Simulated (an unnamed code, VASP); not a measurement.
**SiO2 in VASP and in the unnamed code**

The input INCAR:

```
PREC = Accurate
ENCUT = 520
EDIFF = 1E-6
ISMEAR = 0
SIGMA = 0.02
LREAL = F
LASPH = T
NELM = 80
ALGO = Normal
ISIF = 2
LWAVE = F
LCHARG = F
GGA = PE
NBANDS = 25
```

File KPOINTS:

```
regular mesh
0
Gamma
  6 6 8
```

File POSCAR:

```
SiO2
1.0
    4.1773000000     -0.1044325000     -0.1044325000
   -0.1044325000      4.1773000000     -0.1044325000
   -0.0666300000     -0.0666300000      2.6652000000
Si O
2 4
Direct
    0.0000000000      0.0000000000      0.0000000000
    0.5000000000      0.5000000000      0.5000000000
    0.3059000000      0.3059000000      0.0000000000
    0.1941000000      0.8059000000      0.5000000000
    0.6941000000      0.6941000000      0.0000000000
    0.8059000000      0.1941000000      0.5000000000
```

Input for the unnamed code:

```yaml
crystal:
  lattice:
    - [4.1773, -0.1044325, -0.1044325]
    - [-0.1044325, 4.1773, -0.1044325]
    - [-0.06663000000000001, -0.06663000000000001, 2.6652]
  atoms:
    - { symbol: Si, position: [0.0, 0.0, 0.0] }
    - { symbol: Si, position: [0.5, 0.5, 0.5] }
    - { symbol: O, position: [0.3059, 0.3059, 0.0] }
    - { symbol: O, position: [0.1941, 0.8059, 0.5] }
    - { symbol: O, position: [0.6941, 0.6941, 0.0] }
    - { symbol: O, position: [0.8059, 0.1941, 0.5] }
basis:
  ecutwfc: 470.0
kpoints:
  mp_grid:
    grid: [6, 6, 8]
hamiltonian:
  xc: pbe
  pseudopotentials:
    kind: paw
scf:
  convergence:
    dr2_threshold: 1.0e-09
  occupations:
    method: gaussian
    width: 0.02
output:
  stress: true
```

Alike in both runs: task single point; functional PBE; k mesh 6 × 6 × 8; occupations gaussian, width 0.02 eV; no spin polarisation.

|  | VASP | unnamed code |
| --- | --- | --- |
| version | VASP 6.6.1 | unnamed code |
| potentials or method | VASP PAW PBE potentials, release 64 (Si, O), cutoff 520 eV | plane waves, PAW |
| valence electrons in the cell | 32 | 32 |

```tsv
	VASP	unnamed code	unnamed code less VASP
pressure (GPa)	14.3	14.1	-0.19
traceless stress, the component that is largest in VASP (GPa)	17.05	17.02	-0.030
```

The unnamed code's warnings: stress scf threshold loose.
